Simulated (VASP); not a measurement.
Fe: single point with PBE

The system is Fe.

```
CELL_PARAMETERS angstrom
-1.39790 1.39790 1.39790
1.39790 -1.39790 1.39790
1.39790 1.39790 -1.39790
ATOMIC_POSITIONS crystal
Fe 0.00000 0.00000 0.00000
```

| Quantity | Value |
| --- | --- |
| Program | VASP 6.6.1 |
| Task | single point |
| Functional | PBE |
| Potentials or basis | VASP PAW PBE potentials, release 64 (Fe) |
| Cutoff | 520 eV |
| k mesh | 28 × 28 × 28 |
| Occupations | fermi-dirac, width 0.0612256 eV |
| Spin | no spin polarisation |

```json
{
 "Pressure": "-10.0 GPa",
 "Band gap on the k mesh": "zero (bands 4 and 5 overlap by 2.00 eV)"
}
```

Levels at points of the mesh, in eV from the Fermi level:
```
           k point  band 1  band 2  band 3  band 4  band 5  band 6  band 7  band 8  band 9
(0.00, 0.00, 0.00)   -8.65   -1.69   -1.69   -1.69   -0.04   -0.04   25.25   25.25   25.25
(0.50, 0.00, 0.00)   -4.66   -2.91   -0.07    0.19    0.50    1.27    8.18   18.66   21.04
(0.50, 0.50, 0.50)   -4.39   -4.39    0.97    0.97    0.97   10.28   10.28   10.28   16.38
```

Wall time 28 s on 1 thread of Intel(R) Xeon(R) 6975P-C (Granite Rapids) (shared host), peak memory 0.18 GiB.

Caveat: the cell stands under tension; the run has no spin polarisation. Spin polarisation is off, so any magnetic state and its effect on volume and gap are missing.
